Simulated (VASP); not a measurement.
# Si4Mo (F-43m) in VASP: single point with PBE

Aim: the single point of Si4Mo with PBE.

Program: VASP 6.6.1. These are calculated values, not measurements. Logs are shortened: lines on timing, memory, paths and dates and some standing lists are left out, and cuts for length are marked.

## Step 1: The cell of the first run

It takes space group F-43m (No. 216, cubic). The conventional cell has a = 6.786 Å, b = 6.786 Å, c = 6.786 Å, α = 90.00°, β = 90.00°, γ = 90.00°. Si (site symmetry 3m) has 6 Si at 2.39 to 2.41 Å and 3 Mo at 2.81 Å within 3.2 Å. Mo (site symmetry -43m) has 12 Si at 2.81 Å within 3.7 Å.

The cell was generated, and may not be a known phase.

## Step 2: Single point, PBE

INCAR

```
SYSTEM = Si4Mo
PREC = Accurate
ENCUT = 500
EDIFF = 1E-6
ISMEAR = 0
SIGMA = 0.2
LREAL = .FALSE.
LASPH = .TRUE.
NELM = 120
ALGO = Normal
ISIF = 2
LWAVE = .FALSE.
LCHARG = .FALSE.
GGA = PE
NBANDS = 23
GGA_COMPAT = .FALSE.
```

KPOINTS

```
regular mesh
0
G
  4 4 4
  0 0 0
```

POSCAR

```
Si4Mo
1.0
    0.0000000000      3.3931922793      3.3931922793
    3.3931922793      0.0000000000      3.3931922793
    3.3931922793      3.3931922793      0.0000000000
Si Mo
4 1
Direct
    0.1246993125      0.1246993125      0.1246993125
    0.1246993125      0.1246993125      0.6259020624
    0.1246993125      0.6259020624      0.1246993125
    0.6259020624      0.1246993125      0.1246993125
    0.7500000000      0.7500000000      0.7500000000
```

Potentials or basis: VASP PAW PBE potentials, release 64 (Si, Mo_sv).

The run is started by

```sh
> cat potpaw_PBE.64/Si/POTCAR potpaw_PBE.64/Mo_sv/POTCAR > POTCAR
> mpirun -np 1 vasp_std > vasp.out
```

OUTCAR:

```text
SYSTEM = Si4Mo
   PREC = Accurate
   ENCUT = 500
   EDIFF = 1E-6
   ISMEAR = 0
   LREAL = .FALSE.
   LASPH = .TRUE.
   NELM = 120
   ISIF = 2
   GGA = PE

 ion  position               nearest neighbor table
   1  0.125  0.125  0.125-   2 2.39   3 2.39   4 2.39   4 2.41   3 2.41   2 2.41   5 2.81   5 2.81
                             5 2.81
   2  0.125  0.125  0.626-   1 2.39   3 2.39   4 2.39   3 2.41   4 2.41   1 2.41   5 2.81   5 2.81
                             5 2.81
   3  0.125  0.626  0.125-   1 2.39   2 2.39   4 2.39   4 2.41   2 2.41   1 2.41   5 2.81   5 2.81
                             5 2.81
   4  0.626  0.125  0.125-   1 2.39   2 2.39   3 2.39   3 2.41   2 2.41   1 2.41   5 2.81   5 2.81
                             5 2.81
   5  0.750  0.750  0.750-   2 2.81   3 2.81   4 2.81   1 2.81   1 2.81   1 2.81   3 2.81   2 2.81
                             4 2.81   4 2.81   2 2.81   3 2.81

  LATTYP: Found a face centered cubic cell.
 ALAT       =     6.7863845586

  Lattice vectors:

 A1 = (   0.0000000000,   3.3931922793,   3.3931922793)
 A2 = (   3.3931922793,   0.0000000000,   3.3931922793)
 A3 = (   3.3931922793,   3.3931922793,   0.0000000000)

Analysis of symmetry for initial positions (statically):
=====================================================================
 Subroutine PRICEL returns:
 Original cell was already a primitive cell.

 Routine SETGRP: Setting up the symmetry group for a
 face centered cubic supercell.

 Subroutine GETGRP returns: Found 24 space group operations
 (whereof 24 operations were pure point group operations)
 out of a pool of 48 trial point group operations.

The static configuration has the point symmetry T_d .

Analysis of symmetry for dynamics (positions and initial velocities):
=====================================================================
 Subroutine PRICEL returns:
 Original cell was already a primitive cell.

 Routine SETGRP: Setting up the symmetry group for a
 face centered cubic supercell.

 Subroutine GETGRP returns: Found 24 space group operations
 (whereof 24 operations were pure point group operations)
 out of a pool of 48 trial point group operations.

The dynamic configuration has the point symmetry T_d .

 Subroutine INISYM returns: Found 24 space group operations
 (whereof 24 operations are pure point group operations),
 and found     1 'primitive' translations

----------------------------------------------------------------------------------------

                                     Primitive cell

  volume of cell :      78.1368

  direct lattice vectors                    reciprocal lattice vectors
     0.000000000  3.393192279  3.393192279    -0.147353866  0.147353866  0.147353866
     3.393192279  0.000000000  3.393192279     0.147353866 -0.147353866  0.147353866
     3.393192279  3.393192279  0.000000000     0.147353866  0.147353866 -0.147353866

  length of vectors
     4.798698541  4.798698541  4.798698541     0.255224382  0.255224382  0.255224382

  position of ions in fractional coordinates (direct lattice)
     0.124699312  0.124699312  0.124699312
     0.124699312  0.124699312  0.625902062
     0.124699312  0.625902062  0.124699312
     0.625902062  0.124699312  0.124699312
     0.750000000  0.750000000  0.750000000

  ion indices of the primitive-cell ions
   primitive index   ion index
                 1           1
                 2           2
                 3           3
                 4           4
                 5           5

----------------------------------------------------------------------------------------

 KPOINTS: regular mesh

Automatic generation of k-mesh.
 Grid dimensions read from file:
 generate k-points for:    4    4    4

 Generating k-lattice:

  Cartesian coordinates                     Fractional coordinates (reciprocal lattice)
    -0.036838466  0.036838466  0.036838466     0.250000000  0.000000000  0.000000000
     0.036838466 -0.036838466  0.036838466     0.000000000  0.250000000  0.000000000
     0.036838466  0.036838466 -0.036838466     0.000000000  0.000000000  0.250000000

  Length of vectors
     0.063806096  0.063806096  0.063806096

  Shift w.r.t. Gamma in fractional coordinates (k-lattice)
     0.000000000  0.000000000  0.000000000

 Subroutine IBZKPT returns following result:
 ===========================================

 Found      8 irreducible k-points:

 Following reciprocal coordinates:
            Coordinates               Weight
  0.000000  0.000000  0.000000      1.000000
  0.250000  0.000000  0.000000      8.000000
  0.500000  0.000000  0.000000      4.000000
  0.250000  0.250000  0.000000      6.000000
  0.500000  0.250000  0.000000     24.000000
 -0.250000  0.250000  0.000000     12.000000
  0.500000  0.500000  0.000000      3.000000
 -0.250000  0.500000  0.250000      6.000000
   k-points           NKPTS =      8   k-points in BZ     NKDIM =      8   number of bands    NBANDS=     23
   number of dos      NEDOS =    301   number of ions     NIONS =      5
   total plane-waves  NPLWV =  46656
   dimension x,y,z NGX =    36 NGY =   36 NGZ =   36
   dimension x,y,z NGXF=    72 NGYF=   72 NGZF=   72
   ions per type =               4   1
   NGX,Y,Z   is equivalent  to a cutoff of  12.47, 12.47, 12.47 a.u.
   NGXF,Y,Z  is equivalent  to a cutoff of  24.94, 24.94, 24.94 a.u.
 SYSTEM =  Si4Mo
   PREC   = accura    normal or accurate (medium, high low for compatibility)
   ISTART =      0    job   : 0-new  1-cont  2-samecut
   ICHARG =      2    charge: 1-file 2-atom 10-const
   ISPIN  =      1    spin polarized calculation?
   LNONCOLLINEAR =      F non collinear calculations
   LSORBIT =      F    spin-orbit coupling
   LASPH  =      T    aspherical Exc in radial PAW
   ENCUT  =  500.0 eV  36.75 Ry    6.06 a.u.   8.75  8.75  8.75*2*pi/ulx,y,z
   NELM   =    120;   NELMIN=  2; NELMDL= -5     # of ELM steps
   EDIFF  = 0.1E-05   stopping-criterion for ELM
   LREAL  =      F    real-space projection
   EDIFFG = 0.1E-04   stopping-criterion for IOM
   NSW    =      0    number of steps for IOM
   IBRION =     -1    ionic relax: 0-MD 1-quasi-New 2-CG
   NFREE  =      0    steps in history (QN), initial steepest desc. (CG)
   ISIF   =      2    stress and relaxation
   ISYM   =      2    0-nonsym 1-usesym 2-fastsym
   POTIM  = 0.5000    time-step for ionic-motion
   TEBEG  =    0.0;   TEEND  =   0.0 temperature during run
   PSTRESS=    0.0 pullay stress
   NELECT =      30.0000    total number of electrons
   NUPDOWN=      -1.0000    fix difference up-down
   EMIN   =  10.00;   EMAX   =-10.00  energy-range for DOS
   EFERMI =   0.00;   METHOD = LEGACY
   ISMEAR =     0;   SIGMA  =   0.20  broadening in eV -4-tet -1-fermi 0-gaus
   EFERMI_NEDOS =   21; number of points for ismear=-14 and -15
   IALGO  =     38    algorithm
   IMIX   =      4    mixing-type and parameters
     AMIX     =   0.40;   BMIX     =  1.00
     AMIX_MAG =   1.60;   BMIX_MAG =  1.00
  volume/ion in A,a.u.               =      15.63       105.46
  Fermi-wavevector in a.u.,A,eV,Ry     =   1.189863  2.248514 19.262758  1.415773
  Thomas-Fermi vector in A             =   2.325960
   LORBIT       =      0    0 simple, 1 ext, 2 COOP (PROOUT), +10 PAW based schemes
   GGA     = PE    functional components
   LHFCALC =     F    Hartree Fock is set to
   AEXX    =    0.0000 exact exchange contribution
   IVDW    =     0    specifies the selected vdW correction
   LEPSILON=     F    determine dielectric tensor
   LRPA    =     F    only Hartree local field effects (RPA)
 non-spin polarized calculation
 Gauss-broadening in eV      SIGMA  =   0.20
  energy-cutoff  :      500.00
  volume of cell :       78.14
 maximum number of plane-waves:      2012
 NGX is ok and might be reduce to    36

 number of electron      29.9999997 magnetization

 Free energy of the ion-electron system (eV)
  ---------------------------------------------------
  ext. energy  EPLUGINS =         0.00000000
  ---------------------------------------------------
  free energy    TOTEN  =       -30.74251560 eV

  energy without entropy =      -30.71962493  energy(sigma->0) =      -30.73107026

 E-fermi :  10.0745     XC(G=0): -11.0969

 val. band max:        9.9682943222   @ k =   0.2500   0.2500   0.0000
 cond. band min:      10.3213484603   @ k =   0.5000   0.2500   0.0000
 fundamental gap:      0.3530541381
 Fermi energy:        10.0745410391

 k-point     1 :       0.0000    0.0000    0.0000
  band No.  band energies     occupation
      1     -51.2813      2.00000
      2     -25.3917      2.00000
      3     -25.3917      2.00000
      4     -25.3917      2.00000
      5      -4.6412      2.00000
      6       1.6390      2.00000
[... 15 lines left out ...]
     22      13.1995      0.00000
     23      13.1995      0.00000

 k-point     2 :       0.2500    0.0000    0.0000
  band No.  band energies     occupation
      1     -51.2812      2.00000
      2     -25.3946      2.00000
      3     -25.3921      2.00000
      4     -25.3921      2.00000
      5      -4.1651      2.00000
      6       0.1364      2.00000
[... 15 lines left out ...]
     22      14.5909      0.00000
     23      14.5909      0.00000

 k-point     3 :       0.5000    0.0000    0.0000
  band No.  band energies     occupation
      1     -51.2812      2.00000
      2     -25.3975      2.00000
      3     -25.3925      2.00000
      4     -25.3925      2.00000
      5      -3.3590      2.00000
      6      -1.3375      2.00000
[... 15 lines left out ...]
     22      13.2817      0.00000
     23      13.5659      0.00000

 k-point     4 :       0.2500    0.2500    0.0000
  band No.  band energies     occupation
      1     -51.2812      2.00000
      2     -25.3944      2.00000
      3     -25.3928      2.00000
      4     -25.3928      2.00000
      5      -4.0008      2.00000
      6      -0.1265      2.00000
[... 15 lines left out ...]
     22      14.6102      0.00000
     23      15.1896      0.00000

 k-point     5 :       0.5000    0.2500    0.0000
  band No.  band energies     occupation
      1     -51.2812      2.00000
      2     -25.3966      2.00000
      3     -25.3940      2.00000
      4     -25.3932      2.00000
      5      -3.1219      2.00000
      6      -1.4432      2.00000
[... 15 lines left out ...]
     22      13.8827      0.00000
     23      15.7597      0.00000

 k-point     6 :      -0.2500    0.2500    0.0000
  band No.  band energies     occupation
      1     -51.2812      2.00000
      2     -25.3959      2.00000
      3     -25.3941      2.00000
      4     -25.3925      2.00000
      5      -3.4716      2.00000
      6      -0.9631      2.00000
[... 15 lines left out ...]
     22      14.4348      0.00000
     23      15.1420      0.00000

 k-point     7 :       0.5000    0.5000    0.0000
  band No.  band energies     occupation
      1     -51.2812      2.00000
      2     -25.3971      2.00000
      3     -25.3939      2.00000
      4     -25.3939      2.00000
      5      -2.4202      2.00000
      6      -2.2715      2.00000
[... 15 lines left out ...]
     22      13.9825      0.00000
     23      14.9430      0.00000

 k-point     8 :      -0.2500    0.5000    0.2500
  band No.  band energies     occupation
      1     -51.2811      2.00000
      2     -25.3961      2.00000
      3     -25.3950      2.00000
      4     -25.3939      2.00000
      5      -2.4094      2.00000
      6      -2.1652      2.00000
[... 15 lines left out ...]
     22      15.2551      0.00000
     23      16.0793      0.00000

------------------------ aborting loop because EDIFF is reached ----------------------------------------

  FORCE on cell =-STRESS in cart. coord.  units (eV):
  Direction    XX          YY          ZZ          XY          YZ          ZX
  --------------------------------------------------------------------------------------
  -------------------------------------------------------------------------------------
  Total       -0.2172605     -0.2172605     -0.2172605      0.0000000     -0.0000000      0.0000000
  in kB       -4.4548786     -4.4548786     -4.4548786      0.0000000     -0.0000000      0.0000000
  external PRESSURE =      -4.4548786 kB  Pullay stress =       0.0000000 kB

 VOLUME and BASIS-vectors are now :
 -----------------------------------------------------------------------------
  energy-cutoff  :      500.00
  volume of cell :       78.14
      direct lattice vectors                 reciprocal lattice vectors
     0.000000000  3.393192279  3.393192279    -0.147353866  0.147353866  0.147353866
     3.393192279  0.000000000  3.393192279     0.147353866 -0.147353866  0.147353866
     3.393192279  3.393192279  0.000000000     0.147353866  0.147353866 -0.147353866

 POSITION                                       TOTAL-FORCE (eV/Angst)
 -----------------------------------------------------------------------------------
      0.84626      0.84626      0.84626         0.012632      0.012632      0.012632
      2.54693      2.54693      0.84626        -0.012632     -0.012632      0.012632
      2.54693      0.84626      2.54693        -0.012632      0.012632     -0.012632
      0.84626      2.54693      2.54693         0.012632     -0.012632     -0.012632
      5.08979      5.08979      5.08979         0.000000     -0.000000      0.000000
 -----------------------------------------------------------------------------------
    total drift:                               -0.000000     -0.000000     -0.000000

  FREE ENERGIE OF THE ION-ELECTRON SYSTEM (eV)
  ---------------------------------------------------
  free  energy   TOTEN  =       -30.7425155951 eV

  energy  without entropy=      -30.7196249253  energy(sigma->0) =      -30.73107026
```

Wall time 24 s (1 thread of Intel Xeon 8481C, shared host); peak memory 0.2 GiB.

Results:

```yaml
Free_energy: -30.7425 eV
Pressure: -0.4 GPa
Largest_force: 0.022 eV/Å
Band_gap_on_the_k_mesh: 0.35 eV (least direct gap 0.39 eV)
```

Forces on the atoms (eV/Å):
```
Si   0.013  0.013  0.013
Si  -0.013 -0.013  0.013
Si  -0.013  0.013 -0.013
Si   0.013 -0.013 -0.013
Mo   0.000  0.000  0.000
```

Levels at points of the mesh, in eV from the valence-band top:
| k point | band 11 | band 12 | band 13 | band 14 | band 15 | band 16 | band 17 | band 18 | band 19 | band 20 |
| --- | --- | --- | --- | --- | --- | --- | --- | --- | --- | --- |
| (0.00, 0.00, 0.00) | -4.88 | -4.88 | -4.13 | -4.13 | -0.80 | 1.40 | 1.40 | 1.40 | 2.97 | 2.97 |
| (0.50, 0.00, 0.00) | -4.48 | -1.87 | -1.87 | -1.55 | -0.30 | 0.82 | 0.82 | 1.26 | 1.26 | 2.46 |
| (0.50, 0.50, 0.00) | -2.84 | -1.92 | -1.92 | -1.85 | -0.73 | 0.76 | 1.01 | 1.01 | 3.12 | 3.17 |

A k mesh can miss the band edges.
